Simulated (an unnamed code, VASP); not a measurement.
**ScTi2O2: VASP beside the unnamed code**

```
Sc Ti O
1.0
     1.52468    0.88027    7.41016
    -1.52468    0.88027    7.41016
     0.00000   -1.76054    7.41016
Sc Ti O
1 2 2
Direct
  0.00000 0.00000 0.00000
  0.78242 0.78242 0.78242
  0.21758 0.21758 0.21758
  0.39191 0.39191 0.39191
  0.60809 0.60809 0.60809
```

Alike in both runs: functional PBE; k mesh 6 × 6 × 6; occupations gaussian, width 0.2 eV; collinear spin.

The unnamed code relaxed the structure, and its values are those at the end. VASP's run is a single point on that final structure, the one shown.

|  | VASP | unnamed code |
| --- | --- | --- |
| version | VASP 6.6.1 | unnamed code |
| potentials or method | VASP PAW PBE potentials, release 64 (Sc_sv, Ti_sv, O) | scalar-relativistic, plane waves, PAW |
| plane-wave cutoff (eV) | 520 | 420 |
| valence electrons in the cell | 47 | 47 |

|  | VASP | unnamed code | unnamed code less VASP |
| --- | --- | --- | --- |
| gap on the k mesh at the Fermi level (eV) | none | none | - |
| pressure (GPa) | 0.4 | -0.2 | -0.60 |
| rms of the force components (eV/Å) | 0.019 | 0.011 | -0.0077 |
| net moment per atom (μB) | 0.00 | 0.00 | 0.000 |

A gap of «none» marks a metal or a gap that the smearing closes. The unnamed code's warnings: seeded moment not kept.

The k mesh is coarse, so the values compare programs but aren't converged.

Cost of the runs:

- unnamed code: 24 s of wall time on 1 thread of an AMD EPYC 9R45 (Zen 5), started by `dft run input.yaml --threads 1 --pin off --max-ram 2560MiB --backend cpu --events-out ev --progress --plain --runs-dir out`.

Each time is that of a single run on a host shared with other jobs, which can slow it. The unnamed code's time covers its whole relaxation, of 6 steps. The unnamed code was a development build.
